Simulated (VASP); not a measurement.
# AlRu in VASP: relaxation of the atoms with revPBE

Aim: the relaxation of the atoms of AlRu with revPBE.

Everything below comes from runs of VASP 6.6.1. Logs are shortened: lines on timing, memory, paths and dates and some standing lists are left out, and cuts for length are marked.

**1. The cell of the first run**

The cell holds a slab with vacuum, 8 atoms: a = 2.992 Å, b = 2.992 Å, c = 25.471 Å, α = 90.00°, β = 90.00°, γ = 90.00°.

**2. Relaxation of the atoms, revPBE**

Input file INCAR:

```
  PREC = Accurate
  ENCUT = 520
  EDIFF = 1E-7
  ISMEAR = -1
  SIGMA = 0.05
  LREAL = F
  LASPH = T
  NELM = 80
  ALGO = Normal
  ISIF = 2
  LWAVE = F
  LCHARG = F
  LDIPOL = T
  IDIPOL = 3
  DIPOL = 0.5 0.5 0.500
  GGA = RE
  IBRION = 2
  NSW = 60
  EDIFFG = -0.02
```

Input file KPOINTS:

```
Automatic mesh
0
Gamma
  9 9 1
```

Input file POSCAR:

```
AlRu
1.0
    2.9916000000      0.0000000000      0.0000000000
    0.0000000000      2.9916000000      0.0000000000
    0.0000000000      0.0000000000     25.4706000000
Ru Al
4 4
Selective dynamics
Direct
    0.5000000000      0.5000000000      0.2944571388  F F F
    0.5000000000      0.5000000000      0.4119102024  F F F
    0.5000000000      0.5000000000      0.5293632659  T T T
    0.5000000000      0.5000000000      0.6468163294  T T T
    0.0000000000      0.0000000000      0.3531836706  F F F
    0.0000000000      0.0000000000      0.4706367341  F F F
    0.0000000000      0.0000000000      0.5880897976  T T T
    0.0000000000      0.0000000000      0.7055428612  T T T
```

Potentials or basis: VASP PAW PBE potentials, release 64 (Ru_pv, Al).

Launch:

```sh
> cat potpaw_PBE.64/Ru_pv/POTCAR potpaw_PBE.64/Al/POTCAR > POTCAR
> mpirun -np 1 vasp_std > vasp.out
```

OUTCAR:

```text
PREC = Accurate
   ENCUT = 520
   EDIFF = 1E-7
   ISMEAR = -1
   LREAL = F
   LASPH = T
   NELM = 80
   ISIF = 2
   GGA = RE
   IBRION = 2
   NSW = 60
   EDIFFG = -0.02

 ion  position               nearest neighbor table
   1  0.500  0.500  0.294-   5 2.59   5 2.59   5 2.59   5 2.59   2 2.99
   2  0.500  0.500  0.412-   6 2.59   6 2.59   6 2.59   6 2.59   5 2.59   5 2.59   5 2.59   5 2.59
                             3 2.99   1 2.99
   3  0.500  0.500  0.529-   7 2.59   7 2.59   7 2.59   7 2.59   6 2.59   6 2.59   6 2.59   6 2.59
                             4 2.99   2 2.99
   4  0.500  0.500  0.647-   7 2.59   7 2.59   7 2.59   7 2.59   8 2.59   8 2.59   8 2.59   8 2.59
                             3 2.99
   5  0.000  0.000  0.353-   2 2.59   2 2.59   2 2.59   2 2.59   1 2.59   1 2.59   1 2.59   1 2.59
                             6 2.99
   6  0.000  0.000  0.471-   2 2.59   2 2.59   2 2.59   2 2.59   3 2.59   3 2.59   3 2.59   3 2.59
                             5 2.99   7 2.99
   7  0.000  0.000  0.588-   3 2.59   3 2.59   3 2.59   3 2.59   4 2.59   4 2.59   4 2.59   4 2.59
                             6 2.99   8 2.99
   8  0.000  0.000  0.706-   4 2.59   4 2.59   4 2.59   4 2.59   7 2.99

  LATTYP: Found a simple tetragonal cell.
 ALAT       =     2.9916000000
 C/A-ratio  =     8.5140393101

  Lattice vectors:

 A1 = (   2.9916000000,   0.0000000000,   0.0000000000)
 A2 = (   0.0000000000,   2.9916000000,   0.0000000000)
 A3 = (   0.0000000000,   0.0000000000,  25.4706000000)

Analysis of symmetry for initial positions (statically):
=====================================================================
 Subroutine PRICEL returns:
 Original cell was already a primitive cell.

 Routine SETGRP: Setting up the symmetry group for a
 simple tetragonal supercell.

 Subroutine GETGRP returns: Found  8 space group operations
 (whereof  8 operations were pure point group operations)
 out of a pool of 16 trial point group operations.

The static configuration has the point symmetry C_4v.

Analysis of symmetry for dynamics (positions and initial velocities):
=====================================================================
 Subroutine PRICEL returns:
 Original cell was already a primitive cell.

 Routine SETGRP: Setting up the symmetry group for a
 simple tetragonal supercell.

 Subroutine GETGRP returns: Found  8 space group operations
 (whereof  8 operations were pure point group operations)
 out of a pool of 16 trial point group operations.

[... 142 lines left out ...]
   LHFCALC =     F    Hartree Fock is set to
   AEXX    =    0.0000 exact exchange contribution
   IVDW    =     0    specifies the selected vdW correction
   LEPSILON=     F    determine dielectric tensor
   LRPA    =     F    only Hartree local field effects (RPA)
 conjugate gradient relaxation of ions
 non-spin polarized calculation
  energy-cutoff  :      520.00
  volume of cell :      227.95
 maximum number of plane-waves:      6172
 NGX is ok and might be reduce to    24

--------------------------------------- Ionic step        1  -------------------------------------------

 number of electron      67.9999989 magnetization

 Free energy of the ion-electron system (eV)
  ---------------------------------------------------
  ext. energy  EPLUGINS =         0.00000000
  ---------------------------------------------------
  free energy    TOTEN  =       -51.25324625 eV

  energy without entropy =      -51.19881561  energy(sigma->0) =      -51.22603093

------------------------ aborting loop because EDIFF is reached ----------------------------------------

  FORCE on cell =-STRESS in cart. coord.  units (eV):
  Direction    XX          YY          ZZ          XY          YZ          ZX
  --------------------------------------------------------------------------------------
  -------------------------------------------------------------------------------------
  Total       -0.3319333     -0.3319333     -1.4929680      0.0000000      0.0000000      0.0000000
  in kB       -2.3330025     -2.3330025    -10.4933671      0.0000000      0.0000000      0.0000000
  external PRESSURE =      -5.0531240 kB  Pullay stress =       0.0000000 kB
[... 23 lines left out ...]
  FREE ENERGIE OF THE ION-ELECTRON SYSTEM (eV)
  ---------------------------------------------------
  free  energy   TOTEN  =       -51.2532462489 eV

  energy  without entropy=      -51.1988156140  energy(sigma->0) =      -51.22603093

 dipolmoment           0.000000      0.000000      0.000085 electrons x Angstroem

--------------------------------------- Ionic step        2  -------------------------------------------

 number of electron      67.9999989 magnetization

------------------------ aborting loop because EDIFF is reached ----------------------------------------
[... 205 lines left out ...]
--------------------------------------- Ionic step        7  -------------------------------------------

 number of electron      67.9999989 magnetization

 dipolmoment           0.000000      0.000000     -0.053663 electrons x Angstroem

 Free energy of the ion-electron system (eV)
  ---------------------------------------------------
  ext. energy  EPLUGINS =         0.00000000
  ---------------------------------------------------
  free energy    TOTEN  =       -51.42539590 eV

  energy without entropy =      -51.37287768  energy(sigma->0) =      -51.39913679

 E-fermi :   3.2452     XC(G=0):  -6.7209

 val. band max:        3.2258643746   @ k =   0.1111   0.0000   0.0000
 cond. band min:       3.2461076516   @ k =   0.2222   0.0000   0.0000
 fundamental gap:      0.0202432771
 Fermi energy:         3.2452393301

 k-point     1 :       0.0000    0.0000    0.0000
  band No.  band energies     occupation
      1     -38.7880      2.00000
      2     -38.6837      2.00000
      3     -38.6174      2.00000
      4     -38.6030      2.00000
      5     -38.6030      2.00000
      6     -38.5633      2.00000
[... 634 lines left out ...]
     39       6.4551      0.00000
     40       6.4695      0.00000

------------------------ aborting loop because EDIFF is reached ----------------------------------------

 vacuum level on the upper side and lower side of the slab       (xc-potential included)        -0.539         0.525

  FORCE on cell =-STRESS in cart. coord.  units (eV):
  Direction    XX          YY          ZZ          XY          YZ          ZX
  --------------------------------------------------------------------------------------
  -------------------------------------------------------------------------------------
  Total        0.9442035      0.9442035     -0.8024373      0.0000000      0.0000000      0.0000000
  in kB        6.6363601      6.6363601     -5.6399525      0.0000000      0.0000000      0.0000000
  external PRESSURE =       2.5442559 kB  Pullay stress =       0.0000000 kB
[... 23 lines left out ...]
  FREE ENERGIE OF THE ION-ELECTRON SYSTEM (eV)
  ---------------------------------------------------
  free  energy   TOTEN  =       -51.4253959048 eV

  energy  without entropy=      -51.3728776801  energy(sigma->0) =      -51.39913679

 reached required accuracy - stopping structural energy minimisation

 vacuum level on the upper side and lower side of the slab         6.335         7.421
```

Run time: 17 min. Hardware: 1 thread of Intel Xeon Platinum 8559C (Emerald Rapids), shared host; peak memory 0.39 GiB.

Results:

```
Free energy               : -51.4254 eV
Energy gained by relaxing : 21.5 meV/atom
Ionic steps               : 7
Band gap on the k mesh    : zero (bands 34 and 35 overlap by 1.83 eV)
```

The path:
```
step  energy change (eV)  largest force on free atoms (eV/Å)  pressure (GPa)
   1              0.0000                              1.6201           -0.51
   2             -0.1422                              0.6317           -0.20
   3             -0.1636                              0.2386            0.08
   4             -0.1636                              0.2436            0.09
   5             -0.1697                              0.1244            0.18
   6             -0.1719                              0.0850            0.28
   7             -0.1721                              0.0153            0.25
```

Final structure:
```xyz
8
Lattice="2.9916 0.0000 0.0000 0.0000 2.9916 0.0000 0.0000 0.0000 25.4706" Properties=species:S:1:pos:R:3 pbc="T T T"
Ru    1.4958    1.4958    7.5000
Ru    1.4958    1.4958   10.4916
Ru    1.4958    1.4958   13.4887
Ru    1.4958    1.4958   16.5863
Al    0.0000    0.0000    8.9958
Al    0.0000    0.0000   11.9874
Al    0.0000    0.0000   14.9917
Al    0.0000    0.0000   17.8543
```

Caveat: the PAW data sets were made with another functional, which shifts forces and pressure a little.

The gap in the log of VASP goes by the Fermi energy; the results here count the filled bands.